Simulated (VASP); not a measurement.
Input of a VASP 6.6.1 run:

INCAR

```
SYSTEM = HF
PREC     = Accurate       ! precision mode
ENCUT    = 1010           ! plane-wave cutoff, eV
EDIFF    = 1E-6           ! SCF threshold, eV
ISMEAR   = -1             ! smearing method
SIGMA    = 0.02           ! smearing width, eV
LREAL    = Auto         
LASPH    = .True.         ! aspherical terms in the spheres
NELM     = 120            ! most SCF steps
ALGO     = Normal         ! electronic algorithm
ISIF     = 2              ! what is computed and relaxed
LWAVE    = .False.        ! write WAVECAR
LCHARG   = .False.        ! write CHGCAR
GGA      = PE             ! functional
IVDW     = 12             ! dispersion correction
NBANDS   = 46             ! bands
GGA_COMPAT= .False.
```

The input KPOINTS:

```
regular mesh
0
Gamma
  1 1 1
  0 0 0
```

POSCAR

```
HF
1.0
    6.4792480000      0.5936360000      0.2397370000
    0.5936360000      5.2628870000      0.1835900000
    0.2397370000      0.1835900000      6.3071300000
F H
8 8
Direct
    0.8028974223      0.4267567335      0.4504532984
    0.9661930889      0.8276360098      0.1300626549
    0.1399943994      0.4296194224      1.0107076171
    0.4132075963      1.0140556912      0.8014847270
    0.0153163583      0.1051692233      0.7768065799
    0.7413849420      0.6009285268      0.8332059320
    0.2038038133      0.7965318505      0.4202712490
    0.4468058686      0.3655975619      0.3854310986
    0.6675265879      0.3950791626      0.4100179630
    1.0343817251      0.6807174349      0.0529159086
    0.0574756732      0.3513324985      0.9186618670
    0.5094868710      0.8582162841      0.8118902287
    0.1644314705      0.0358803605      0.7650377299
    0.7667670588      0.5420396564      0.6897217126
    0.1023557643      0.8080664556      0.3141537618
    0.3565721868      0.5343913835      0.3893700526
```

Potentials or basis: VASP PAW PBE potentials, release 64 (F_h, H_h).

Launch:

```console
$ cat potpaw_PBE.64/F_h/POTCAR potpaw_PBE.64/H_h/POTCAR > POTCAR
$ mpirun -np 1 vasp_gam > vasp.out
```

Problem. Predict the pressure.

Solution. 0.6 GPa.

Problem. What does it give for the dispersion energy per atom?

Solution. -0.024 eV.

Stress tensor (GPa, compression positive):
```
-0.08 -1.16 -0.40
-1.16  1.72 -0.08
-0.40 -0.08  0.26
```

Caveat: the k points lie up to 1.21 Å⁻¹ apart, too coarse for converged energies, forces and pressures; the atoms stand as in a frame of molecular dynamics.

Timing: the PBE+D3(BJ) single point behind this (16 atoms in its input) needed 59 s of wall time on one MPI rank of Intel Xeon Platinum 8375C (Ice Lake). The host was shared with other jobs.
